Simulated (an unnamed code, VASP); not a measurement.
Ta2N in VASP and in the unnamed code

File INCAR:

```
PREC = Accurate
ENCUT = 520
EDIFF = 1E-6
ISMEAR = 0
SIGMA = 0.15
LREAL = F
LASPH = T
NELM = 100
ALGO = Normal
ISIF = 2
LWAVE = F
LCHARG = F
GGA = PE
NBANDS = 50
```

Contents of KPOINTS:

```
Automatic mesh
0
Gamma
  9 9 8
```

Contents of POSCAR:

```
Ta2N
1.0
    5.1794057167      0.0000000000      0.0000000000
   -2.5897028583      4.4854969272      0.0000000000
    0.0000000000      0.0000000000      5.2166974379
Ta N
6 3
Direct
    0.6317886868      0.6317886868      0.7528547364
    0.0000000000      0.3682113132      0.7528547364
    0.3682113132      0.0000000000      0.7528547364
    0.3682113132      0.3682113132      0.2471452636
    0.0000000000      0.6317886868      0.2471452636
    0.6317886868      0.0000000000      0.2471452636
    0.6666666667      0.3333333333      0.5000000000
    0.3333333333      0.6666666667      0.5000000000
    0.0000000000      0.0000000000      0.0000000000
```

Input for the unnamed code:

```yaml
crystal:
  lattice:
    - [5.1794057167, 0.0, 0.0]
    - [-2.5897028583, 4.4854969272, 0.0]
    - [0.0, 0.0, 5.2166974379]
  atoms:
    - { symbol: Ta, position: [0.6317886868, 0.6317886868, 0.7528547364] }
    - { symbol: Ta, position: [0.0, 0.3682113132, 0.7528547364] }
    - { symbol: Ta, position: [0.3682113132, 0.0, 0.7528547364] }
    - { symbol: Ta, position: [0.3682113132, 0.3682113132, 0.2471452636] }
    - { symbol: Ta, position: [0.0, 0.6317886868, 0.2471452636] }
    - { symbol: Ta, position: [0.6317886868, 0.0, 0.2471452636] }
    - { symbol: "N", position: [0.6666666667, 0.3333333333, 0.5] }
    - { symbol: "N", position: [0.3333333333, 0.6666666667, 0.5] }
    - { symbol: "N", position: [0.0, 0.0, 0.0] }
basis:
  ecutwfc: 520.0
kpoints:
  mp_grid: { grid: [9, 9, 8] }
hamiltonian:
  xc: pbe
  pseudopotentials: { kind: paw, paw: { folder: soft_1 } }
scf:
  occupations: { method: gaussian, width: 0.15 }
output:
  forces: true
  stress: true
  eigenvalues: true
```

Alike in both runs: task single point; functional PBE; k mesh 9 × 9 × 8; occupations gaussian, width 0.15 eV; no spin polarisation.

|  | VASP | unnamed code |
| --- | --- | --- |
| version | VASP 6.6.1 | unnamed code |
| potentials or method | VASP PAW PBE potentials, release 64 (Ta_pv, N) | scalar-relativistic, plane waves, PAW |
| plane-wave cutoff (eV) | 520 | 520 |
| valence electrons in the cell | 81 | 93 |

|  | VASP | unnamed code | unnamed code less VASP |
| --- | --- | --- | --- |
| gap on the k mesh at the Fermi level (eV) | none | none | - |
| pressure (GPa) | 9.0 | 8.5 | -0.53 |
| traceless stress, the component that is largest in VASP (GPa) | -13.13 | -13.13 | +0.002 |
| rms of the force components (eV/Å) | 2.214 | 2.209 | -0.0050 |

Atom by atom the forces differ by 0.016 eV/Å (rms over components). A gap of «none» marks a metal or a gap that the smearing closes. VASP's potentials hold 81 valence electrons a cell and the unnamed code's 93, so a difference there can come from the potentials and not from the codes.

Spin-orbit coupling is off throughout.

Cost of the runs:

- unnamed code: 8.3 s of wall time on 4 threads of an AMD EPYC 7B13 (Zen 3), started by `dft run input.yaml --threads 4 --pin off --max-ram 8192MiB --backend cpu --events-out ev --progress --plain --runs-dir out`.

Each run was timed once on a shared host, so it is rough. A time includes anything else that the run computed. The unnamed code was a development build.
